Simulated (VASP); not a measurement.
Set up this calculation in VASP 6.6.1, as the native input.

- Task: single point
- Functional: r2SCAN
- Potentials or basis: VASP PAW PBE potentials, release 64 (Cd)
- Cutoff: 520 eV
- k mesh: 8 × 8 × 12
- Occupations: fermi-dirac, width 0.1 eV
- Spin: no spin polarisation
- Dipole correction: no
- Further INCAR settings: ALGO = Normal; EDIFF = 1e-06; NBANDS = 25

Crystal: Cd.

```
CELL_PARAMETERS angstrom
4.98218 0.00000 0.00000
-2.49109 4.31470 0.00000
0.00000 0.00000 2.99726
ATOMIC_POSITIONS crystal
Cd 0.00000 0.00000 0.00000
Cd 0.33333 0.66667 0.50000
Cd 0.66667 0.33333 0.50000
```

This isn't the form of Cd at room conditions, which is hcp.

The input as run:

POSCAR

```
Cd
1.0
    4.9821809034      0.0000000000      0.0000000000
   -2.4910904517      4.3146952286      0.0000000000
    0.0000000000      0.0000000000      2.9972629540
Cd
3
Direct
    1.0000000000      1.0000000000      0.0000000000
    0.3333333333      0.6666666667      0.5000000000
    0.6666666667      0.3333333333      0.5000000000
```

INCAR.step1

```
SYSTEM = Cd
ALGO = Normal
EDIFF = 1E-4
ENCUT = 520
GGA = PE
ISMEAR = -1
LASPH = .TRUE.
LCHARG = .FALSE.
LREAL = .FALSE.
LWAVE = .TRUE.
NBANDS = 25
NELM = 80
PREC = Accurate
SIGMA = 0.1
```

INCAR.step2

```
SYSTEM = Cd
ALGO = Normal
EDIFF = 1E-6
ENCUT = 520
ISIF = 2
ISMEAR = -1
ISTART = 1
LASPH = .TRUE.
LCHARG = .FALSE.
LMIXTAU = .TRUE.
LREAL = .FALSE.
LWAVE = .FALSE.
METAGGA = R2SCAN
NBANDS = 25
NELM = 80
PREC = Accurate
SIGMA = 0.1
```

KPOINTS

```
k-points
0
G
  8 8 12
  0 0 0
```

Potentials or basis: VASP PAW PBE potentials, release 64 (Cd).

Command:

```sh
$ cat potpaw_PBE.64/Cd/POTCAR > POTCAR
$ cp INCAR.step1 INCAR
$ mpirun -np 1 vasp_std > vasp.out
$ cp INCAR.step2 INCAR
$ mpirun -np 1 vasp_std > vasp.out
```

Results of the run:

```json
{
 "Pressure": "2.6 GPa",
 "Band gap on the k mesh": "zero (bands 18 and 19 overlap by 4.68 eV)"
}
```

Caveat: the PAW data sets were made with another functional, which shifts forces and pressure a little.

Wall time 5.5 min on 1 thread of Intel(R) Xeon(R) Platinum 8488C (Sapphire Rapids), on a shared host, peak memory 0.25 GiB.
